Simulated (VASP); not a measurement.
Input of a VASP 6.6.1 run:

Contents of INCAR:

```
SYSTEM = TaRh3
PREC     = Accurate       ! precision mode
ENCUT    = 520            ! plane-wave cutoff, eV
EDIFF    = 1E-6           ! SCF threshold, eV
ISMEAR   = -1             ! smearing method
SIGMA    = 0.15           ! smearing width, eV
LREAL    = .False.        ! projectors in reciprocal space
LASPH    = .True.         ! aspherical terms in the spheres
NELM     = 100            ! most SCF steps
ALGO     = Fast           ! electronic algorithm
ISIF     = 2              ! what is computed and relaxed
LWAVE    = .False.        ! write WAVECAR
LCHARG   = .False.        ! write CHGCAR
NBANDS   = 36             ! bands
```

KPOINTS

```
Automatic mesh
0
Gamma
  12 12 12
  0 0 0
```

Contents of POSCAR:

```
TaRh3
1.0
    3.8212858270      0.0000000000      0.0000000000
    0.0000000000      3.8212858270      0.0000000000
    0.0000000000      0.0000000000      3.8212858270
Ta Rh
1 3
Direct
    0.0000000000      0.0000000000      0.0000000000
    0.0000000000      0.5000000000      0.5000000000
    0.5000000000      0.0000000000      0.5000000000
    0.5000000000      0.5000000000      0.0000000000
```

Potentials or basis: VASP PAW LDA potentials, release 64 (Ta_pv, Rh_pv).

Command:

```console
$ cat potpaw_LDA.64/Ta_pv/POTCAR potpaw_LDA.64/Rh_pv/POTCAR > POTCAR
$ mpirun -np 1 vasp_std > vasp.out
```

Problem. What does it give for the band gap on the k mesh?

Solution. Zero (bands 28 and 29 overlap by 2.10 eV).

Problem. Predict the pressure.

Solution. 1.1 GPa.

Caveat: spin-orbit coupling is left out, which moves the levels of the heavy elements.

Time and hardware: the LDA single point behind this (4 atoms in its input) took 2.4 min of wall time on one MPI rank of Intel Xeon 6975P-C (Granite Rapids). The host was shared with other jobs, which can slow a run.
